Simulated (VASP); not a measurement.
# I (Fmmm) in VASP: settings compared

Aim: see how the results for I move with the level of theory and the settings. Levels: PBEsol+D4, PBE+D3(BJ). Tasks: single point.

All numbers are computed with VASP 6.6.1; they aren't measurements. Logs are shortened: lines on timing, memory, paths and dates and some standing lists are left out, and cuts for length are marked.

## 1. The cell of the first run

Symmetry: Fmmm, No. 69, orthorhombic system. Conventional cell: a = 4.396 Å, b = 4.519 Å, c = 7.023 Å, α = 90.00°, β = 90.00°, γ = 90.00°. Within 4.2 Å of I (site symmetry mmm) lie 12 I at 3.15 to 4.18 Å.

## 2. Single point, PBEsol+D4

INCAR reads:

```
SYSTEM = I
  ALGO = Normal
  EDIFF = 1E-6
  ENCUT = 520
  GGA = PS
  ISIF = 2
  ISMEAR = -1
  IVDW = 13
  LASPH = .TRUE.
  LCHARG = .FALSE.
  LREAL = .FALSE.
  LWAVE = .FALSE.
  NBANDS = 10
  NELM = 60
  PREC = Accurate
  SIGMA = 0.05
```

KPOINTS reads:

```
k-points
0
G
  9 9 9
  0 0 0
```

POSCAR reads:

```
I
1.0
    0.0000000000      2.2592810315      3.5112541883
    2.1978959856      0.0000000000      3.5112541883
    2.1978959856      2.2592810315      0.0000000000
I
1
Direct
    0.0000000000      0.0000000000      0.0000000000
```

Potentials or basis: VASP PAW PBE potentials, release 64 (I).

On the command line:

```sh
> cat potpaw_PBE.64/I/POTCAR > POTCAR
> mpirun -np 1 vasp_std > vasp.out
```

OUTCAR:

```text
SYSTEM = I
   EDIFF = 1E-6
   ENCUT = 520
   GGA = PS
   ISIF = 2
   ISMEAR = -1
   IVDW = 13
   LASPH = .TRUE.
   LREAL = .FALSE.
   NELM = 60
   PREC = Accurate

 ion  position               nearest neighbor table
   1  0.000  0.000  0.000-

  LATTYP: Found a face centered orthorhombic cell.
 ALAT       =     4.3957919712
 B/A-ratio  =     1.0279290041
 C/A-ratio  =     1.5975524826

  Lattice vectors:

 A1 = (   0.0000000000,   2.2592810315,   3.5112541883)
 A2 = (   2.1978959856,   0.0000000000,   3.5112541883)
 A3 = (   2.1978959856,   2.2592810315,   0.0000000000)

Analysis of symmetry for initial positions (statically):
=====================================================================
 Subroutine PRICEL returns:
 Original cell was already a primitive cell.

 Routine SETGRP: Setting up the symmetry group for a
 face centered orthorhombic supercell.

 Subroutine GETGRP returns: Found  8 space group operations
 (whereof  8 operations were pure point group operations)
 out of a pool of  8 trial point group operations.

The static configuration has the point symmetry D_2h.

Analysis of symmetry for dynamics (positions and initial velocities):
=====================================================================
 Subroutine PRICEL returns:
 Original cell was already a primitive cell.

 Routine SETGRP: Setting up the symmetry group for a
 face centered orthorhombic supercell.

 Subroutine GETGRP returns: Found  8 space group operations
 (whereof  8 operations were pure point group operations)
 out of a pool of  8 trial point group operations.

The dynamic configuration has the point symmetry D_2h.

 Subroutine INISYM returns: Found  8 space group operations
 (whereof  8 operations are pure point group operations),
 and found     1 'primitive' translations

----------------------------------------------------------------------------------------

                                     Primitive cell

  volume of cell :      34.8714

  direct lattice vectors                    reciprocal lattice vectors
     0.000000000  2.259281032  3.511254188    -0.227490292  0.221309343  0.142399261
     2.197895986  0.000000000  3.511254188     0.227490292 -0.221309343  0.142399261
     2.197895986  2.259281032  0.000000000     0.227490292  0.221309343 -0.142399261

  length of vectors
     4.175315168  4.142421120  3.151998976     0.347860903  0.347860903  0.347860903

  position of ions in fractional coordinates (direct lattice)
[... 82 lines left out ...]
   NFREE  =      0    steps in history (QN), initial steepest desc. (CG)
   ISIF   =      2    stress and relaxation
   ISYM   =      2    0-nonsym 1-usesym 2-fastsym
   POTIM  = 0.5000    time-step for ionic-motion
   TEBEG  =    0.0;   TEEND  =   0.0 temperature during run
   PSTRESS=    0.0 pullay stress
   NELECT =       7.0000    total number of electrons
   NUPDOWN=      -1.0000    fix difference up-down
   EMIN   =  10.00;   EMAX   =-10.00  energy-range for DOS
   EFERMI =   0.00;   METHOD = LEGACY
   ISMEAR =    -1;   SIGMA  =   0.05  broadening in eV -4-tet -1-fermi 0-gaus
   EFERMI_NEDOS =   21; number of points for ismear=-14 and -15
   IALGO  =     38    algorithm
   IMIX   =      4    mixing-type and parameters
     AMIX     =   0.40;   BMIX     =  1.00
     AMIX_MAG =   1.60;   BMIX_MAG =  1.00
  volume/ion in A,a.u.               =      34.87       235.32
  Fermi-wavevector in a.u.,A,eV,Ry     =   0.958556  1.811409 12.501444  0.918830
  Thomas-Fermi vector in A             =   2.087674
   LORBIT       =      0    0 simple, 1 ext, 2 COOP (PROOUT), +10 PAW based schemes
   GGA     = PS    functional components
   LHFCALC =     F    Hartree Fock is set to
   AEXX    =    0.0000 exact exchange contribution
   IVDW    =    13    specifies the selected vdW correction
   LEPSILON=     F    determine dielectric tensor
   LRPA    =     F    only Hartree local field effects (RPA)
 non-spin polarized calculation
  energy-cutoff  :      520.00
  volume of cell :       34.87
 maximum number of plane-waves:       955
   NGX = 15   NGY = 15   NGZ = 11

 number of electron       7.0000001 magnetization

 Free energy of the ion-electron system (eV)
  ---------------------------------------------------
  ext. energy  EPLUGINS =         0.00000000
  ---------------------------------------------------
  free energy    TOTEN  =        -1.66050300 eV

  energy without entropy =       -1.65529941  energy(sigma->0) =       -1.65790121

 E-fermi :   5.0202     XC(G=0):  -9.1780

 val. band max:        5.0198696467   @ k =   0.0000   0.1111   0.1111
 cond. band min:       5.0904211142   @ k =   0.1111   0.0000   0.1111
 fundamental gap:      0.0705514675
 Fermi energy:         5.0201808162

 k-point     1 :       0.0000    0.0000    0.0000
  band No.  band energies     occupation
      1      -9.4795      2.00000
      2       3.5035      2.00000
      3       6.0804      0.00000
      4       6.1813      0.00000
      5       9.8819      0.00000
      6      12.5082      0.00000
      7      13.5845      0.00000
      8      16.8463      0.00000
      9      16.9696      0.00000
     10      17.0969      0.00000
[... 287 lines left out ...]
 k-point    24 :       0.4444    0.4444    0.0000
  band No.  band energies     occupation
      1      -8.9429      2.00000
      2       0.1110      2.00000
      3       5.6058      0.00002
      4       5.7227      0.00000
      5      11.5783      0.00000
      6      11.9591      0.00000
      7      17.3798      0.00000
      8      20.8949      0.00000
      9      20.9344      0.00000
     10      22.2253      0.00000

 [... further k-points ...]

------------------------ aborting loop because EDIFF is reached ----------------------------------------

  DFT-D4 for vdW energy calculation

  Edisp (eV):   -0.23584

  FORCE on cell =-STRESS in cart. coord.  units (eV):
  Direction    XX          YY          ZZ          XY          YZ          ZX
  --------------------------------------------------------------------------------------
  -------------------------------------------------------------------------------------
  Total      -0.00564    -0.00994     0.00166    -0.00000     0.00000     0.00000
  in kB      -0.25933    -0.45687     0.07624    -0.00000     0.00000     0.00000
  external pressure =       -0.21 kB  Pullay stress =        0.00 kB

 VOLUME and BASIS-vectors are now :
 -----------------------------------------------------------------------------
  energy-cutoff  :      520.00
  volume of cell :       34.87
      direct lattice vectors                 reciprocal lattice vectors
     0.000000000  2.259281032  3.511254188    -0.227490292  0.221309343  0.142399261
     2.197895986  0.000000000  3.511254188     0.227490292 -0.221309343  0.142399261
     2.197895986  2.259281032  0.000000000     0.227490292  0.221309343 -0.142399261

 POSITION                                       TOTAL-FORCE (eV/Angst)
 -----------------------------------------------------------------------------------
      0.00000      0.00000      0.00000         0.000000      0.000000      0.000000
 -----------------------------------------------------------------------------------
    total drift:                                0.000000      0.000000      0.000000

  FREE ENERGIE OF THE ION-ELECTRON SYSTEM (eV)
  ---------------------------------------------------
  free  energy   TOTEN  =        -1.8963423788 eV

  energy  without entropy=       -1.8911387961  energy(sigma->0) =       -1.89374059
```

stdout:

```text
POSCAR found type information on POSCAR I
 POSCAR found :  1 types and       1 ions
 scaLAPACK will be used
 -----------------------------------------------------------------------------
|                                                                             |
|                                                                             |
|     You enforced a specific xc type in the INCAR file but a different       |
|     I HOPE YOU KNOW WHAT YOU ARE DOING!                                     |
|                                                                             |
 -----------------------------------------------------------------------------

 LDA part: xc-table for (Slater+PW92), standard interpolation
 POSCAR, INCAR and KPOINTS ok, starting setup
 FFT: planning ... GRIDC
 FFT: planning ... GRID_SOFT
 FFT: planning ... GRID
 WAVECAR not read
 entering main loop
```

Wall time 10 s (1 thread of Intel Xeon 6975P-C (Granite Rapids), shared host); peak memory 0.18 GiB.

What came out:

| Property | Result |
| --- | --- |
| Free energy | -1.8963 eV |
| Pressure | 0.0 GPa |
| Band gap on the k mesh | zero (an odd number of electrons rules out a gap without spin polarisation) |
| Dispersion energy per atom | -0.236 eV |

Levels at points of the mesh, in eV from the Fermi level:
```tsv
k point	band 1	band 2	band 3	band 4	band 5	band 6	band 7	band 8	band 9
(0.00, 0.00, 0.00)	-14.50	-1.52	1.06	1.16	4.86	7.49	8.56	11.83	11.95
```

Caveat: the PAW data sets were made with another functional, which shifts forces and pressure a little; spin-orbit coupling is left out, which moves the levels of the heavy elements; an odd number of electrons without spin polarisation forces a metal; a magnetic or distorted state may lie lower.

## 3. Single point, PBE+D3(BJ)

This run uses another cell than the first one, of 37.45 Å³/atom.

INCAR reads:

```
SYSTEM = I
PREC     = Accurate       ! precision mode
ENCUT    = 520            ! plane-wave cutoff, eV
EDIFF    = 1E-7           ! SCF threshold, eV
ISMEAR   = -1             ! smearing method
SIGMA    = 0.05           ! smearing width, eV
LREAL    = .False.        ! projectors in reciprocal space
LASPH    = .True.         ! aspherical terms in the spheres
NELM     = 60             ! most SCF steps
ALGO     = Normal         ! electronic algorithm
ISIF     = 2              ! what is computed and relaxed
LWAVE    = .False.        ! write WAVECAR
LCHARG   = .True.         ! write CHGCAR
GGA      = PE             ! functional
IVDW     = 12             ! dispersion correction
LELF     = .True.         ! ELF
LVHAR    = .True.       
NBANDS   = 10             ! bands
```

KPOINTS reads:

```
regular mesh
0
Gamma
  9 9 9
  0 0 0
```

POSCAR reads:

```
I
1.0
    0.0000000000      2.3009333042      3.6659985576
    2.2197835059      0.0000000000      3.6659985576
    2.2197835059      2.3009333042      0.0000000000
I
1
Direct
    0.0000000000      0.0000000000      0.0000000000
```

Potentials or basis: VASP PAW PBE potentials, release 64 (I).

On the command line:

```sh
> cat potpaw_PBE.64/I/POTCAR > POTCAR
> mpirun -np 1 vasp_std > vasp.out
```

Wall time 13 s (1 thread of Intel Xeon 6975P-C (Granite Rapids), shared host); peak memory 0.19 GiB.

The run converged. Its results:

* Free energy: -1.7189 eV
* Pressure: 0.0 GPa
* Band gap on the k mesh: zero (an odd number of electrons rules out a gap without spin polarisation)
* Dispersion energy per atom: -0.349 eV

Levels at points of the mesh, in eV from the Fermi level:
```tsv
k point	band 1	band 2	band 3	band 4	band 5	band 6	band 7	band 8	band 9
(0.00, 0.00, 0.00)	-14.13	-1.67	0.92	1.05	4.84	7.49	8.42	11.94	12.10
```

Caveat: spin-orbit coupling is left out, which moves the levels of the heavy elements; an odd number of electrons without spin polarisation forces a metal; a magnetic or distorted state may lie lower.

The gap in the log of VASP goes by the Fermi energy; the results here count the filled bands.